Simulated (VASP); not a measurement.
A run of VASP 6.6.1:

File INCAR:

```
SYSTEM = Zr2CO2
ALGO = Normal
DIPOL = 0.5 0.5 0.615
EDIFF = 1E-6
ENCUT = 520
GGA = PS
GGA_COMPAT = .False.
IDIPOL = 3
ISIF = 2
ISMEAR = 0
IVDW = 12
LASPH = .True.
LCHARG = .False.
LDIPOL = .True.
LREAL = .False.
LWAVE = .False.
NBANDS = 28
NELM = 120
NELMDL = -8
PREC = Accurate
SIGMA = 0.04
```

The input KPOINTS:

```
k-points
0
Gamma
  12 12 1
  0 0 0
```

POSCAR

```
Zr2CO2
1.0
    3.2647956017      0.0000000000      0.0000000000
   -1.6323978009      2.8273959292      0.0000000000
    0.0000000000      0.0000000000     26.0000000000
O Zr C
2 2 1
Direct
    0.0000000000      0.0000000000      0.5270718009
    0.3333333333      0.6666666667      0.7038011802
    0.3333333333      0.6666666667      0.5620163795
    0.0000000000      0.0000000000      0.6684893345
    0.6666666667      0.3333333333      0.6152438886
```

Potentials or basis: VASP PAW PBE potentials, release 64 (O, Zr_sv, C).

The run is started by

```sh
$ cat potpaw_PBE.64/O/POTCAR potpaw_PBE.64/Zr_sv/POTCAR potpaw_PBE.64/C/POTCAR > POTCAR
$ mpirun -np 1 vasp_std > vasp.out
```

Hardware: 1 thread of Intel(R) Xeon(R) Processor (Emerald Rapids), on a shared host.

Problem. Estimate the wall time of this run.

Solution. Run time: 4.3 min on 1 thread of Intel(R) Xeon(R) Processor (Emerald Rapids), on a shared host, peak memory 0.39 GiB. Counts: scf iterations 26, k points 19.
